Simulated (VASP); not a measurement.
Crystal: SiO2.

```
Si O
1.0
     4.91300    0.00000    0.00000
    -2.45650    4.25478    0.00000
     0.00000    0.00000    5.40500
Si O
3 6
Direct
  0.46500 0.00000 0.33333
  0.00000 0.46500 0.66667
  0.53500 0.53500 0.00000
  0.41500 0.27200 0.21300
  0.72800 0.14300 0.54633
  0.85700 0.58500 0.87967
  0.27200 0.41500 0.78700
  0.14300 0.72800 0.45367
  0.58500 0.85700 0.12033
```

| Property | Result |
| --- | --- |
| Program | VASP 6.6.1 |
| Task | relaxation of cell and atoms |
| Functional | r2SCAN |
| Potentials or basis | VASP PAW PBE potentials, release 64 (Si, O) |
| Cutoff | 600 eV |
| k mesh | 6 × 6 × 4 |
| Occupations | gaussian, width 0.02 eV |
| Spin | no spin polarisation |

At the start: pressure 1.6 GPa; volume 12.55 Å³/atom.

Task: Where does the relaxation end?

Result: Over 13 steps the energy falls by 3.0 meV/atom and the volume is 12.60 Å³/atom (+0.4 %); space group P3_121 (No. 152, to 0.1 Å) before and after.

The path:
```tsv
step	energy change (eV)	largest force (eV/Å)	pressure (GPa)	volume (Å³)
1	0.0000	0.5184	1.64	112.98
2	0.0659	1.2838	-2.56	115.09
3	-0.0161	0.3200	0.22	113.62
4	-0.0221	0.1203	-1.24	114.18
5	-0.0224	0.0916	-0.98	114.08
6	-0.0265	0.0258	0.12	113.34
7	-0.0265	0.0197	0.05	113.40
8	-0.0265	0.0248	0.02	113.41
9	-0.0265	0.0500	-0.04	113.43
10	-0.0266	0.0076	0.00	113.42
11	-0.0266	0.0035	-0.03	113.42
12	-0.0266	0.0061	-0.07	113.43
13	-0.0266	0.0039	0.01	113.38
```

Final structure:
```
Si O
1.0
     4.91690    0.00000    0.00000
    -2.45845    4.25816    0.00000
     0.00000    0.00000    5.41533
Si O
3 6
Direct
  0.46839 0.00000 0.33333
  0.00000 0.46839 0.66667
  0.53161 0.53161 0.00000
  0.41316 0.26974 0.21580
  0.73026 0.14342 0.54913
  0.85658 0.58684 0.88246
  0.26974 0.41316 0.78420
  0.14342 0.73026 0.45087
  0.58684 0.85658 0.11754
```

Caveat: the PAW data sets were made with another functional, which shifts forces and pressure a little.

Time and hardware: the r2SCAN cell relaxation behind this (9 atoms in its input) took 30 min of wall time on one MPI rank of AMD EPYC 9R45 (Zen 5). The command was `mpirun -np 1 vasp_std > vasp.out`. The host was shared with other jobs.
